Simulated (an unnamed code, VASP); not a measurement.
## WS2 in VASP and in the unnamed code

Contents of INCAR:

```
ALGO = Normal
DIPOL = 0.5 0.5 0.592
EDIFF = 1E-6
ENCUT = 400
GGA = PS
GGA_COMPAT = F
IDIPOL = 3
ISIF = 2
ISMEAR = 0
IVDW = 13
LASPH = T
LCHARG = F
LDIPOL = T
LREAL = F
LWAVE = F
NBANDS = 49
NELM = 120
NELMDL = -8
PREC = Accurate
SIGMA = 0.04
```

The input KPOINTS:

```
k-points
0
Gamma
  9 9 1
```

Contents of POSCAR:

```
WS2
1.0
    0.0000000285      5.4225969187      0.0000000000
   -4.6961067004     -2.7112984347      0.0000000000
    0.0000000000      0.0000000000     32.4930624796
S W
6 3
Direct
    0.8333333333      0.1666666667      0.5428918987
    0.5000000000      0.5000000000      0.5426970289
    0.1666666667      0.8333333333      0.5453040055
    0.8333333333      0.1666666667      0.6410609995
    0.5000000000      0.5000000000      0.6409306123
    0.1666666667      0.8333333333      0.6408709154
    0.1662587018      0.4986227219      0.5927670089
    0.8323640200      0.8337412982      0.5927670089
    0.5013772781      0.1676359800      0.5927670089
```

Input for the unnamed code:

```yaml
crystal:
  lattice:
    - [2.85e-08, 5.4225969187, 0.0]
    - [-4.6961067004, -2.7112984347, 0.0]
    - [0.0, 0.0, 32.4930624796]
  atoms:
    - { symbol: S, position: [0.8333333333, 0.1666666667, 0.5428918987] }
    - { symbol: S, position: [0.5, 0.5, 0.5426970289] }
    - { symbol: S, position: [0.1666666667, 0.8333333333, 0.5453040055] }
    - { symbol: W, position: [0.1662587018, 0.4986227219, 0.5927670089] }
    - { symbol: W, position: [0.83236402, 0.8337412982, 0.5927670089] }
    - { symbol: W, position: [0.5013772781, 0.16763598, 0.5927670089] }
    - { symbol: S, position: [0.8333333333, 0.1666666667, 0.6410609995] }
    - { symbol: S, position: [0.5, 0.5, 0.6409306123] }
    - { symbol: S, position: [0.1666666667, 0.8333333333, 0.6408709154] }
basis:
  ecutwfc: 420
kpoints:
  mp_grid: { grid: [9, 9, 1] }
hamiltonian:
  xc: pbesol
  dispersion: d4
  pseudopotentials: { kind: paw, paw: { folder: soft_1 } }
scf:
  occupations: { method: gaussian, width: 0.04 }
  n_extra_bands: 9
  max_iter: 160
output:
  forces: true
  eigenvalues: true
efield:
  axis: 3
  dipole_correction: true
```

Alike in both runs: task single point; functional PBEsol; dispersion D4; k mesh 9 × 9 × 1; occupations gaussian, width 0.04 eV; no spin polarisation.

```csv
,VASP,unnamed code
version,VASP 6.6.1,unnamed code
potentials or method,"VASP PAW PBE potentials, release 64 (S, W_sv), cutoff 400 eV","scalar-relativistic, plane waves, PAW"
valence electrons in the cell,78,78
```

```tsv
	VASP	unnamed code	unnamed code less VASP
gap on the k mesh at the Fermi level (eV)	1.99	1.99	0.000
least direct gap on the mesh (eV)	2.03	2.03	-0.003
rms of the force components (eV/Å)	0.287	0.289	+0.0026
```

VASP's potentials were made for PBE, not for PBEsol, and the unnamed code warns of the same on its side.

Neither program's run includes spin-orbit coupling.

Cost of the runs:

- unnamed code: 27 s of wall time on 2 threads of an AMD EPYC 7R13 (Zen 3), started by `dft run input.yaml --threads 2 --pin off --max-ram 32768MiB --backend cpu --events-out ev --progress --plain --runs-dir out`.

Each run was timed once on a shared host, so it is rough. A time includes anything else that the run computed. The unnamed code was a development build.
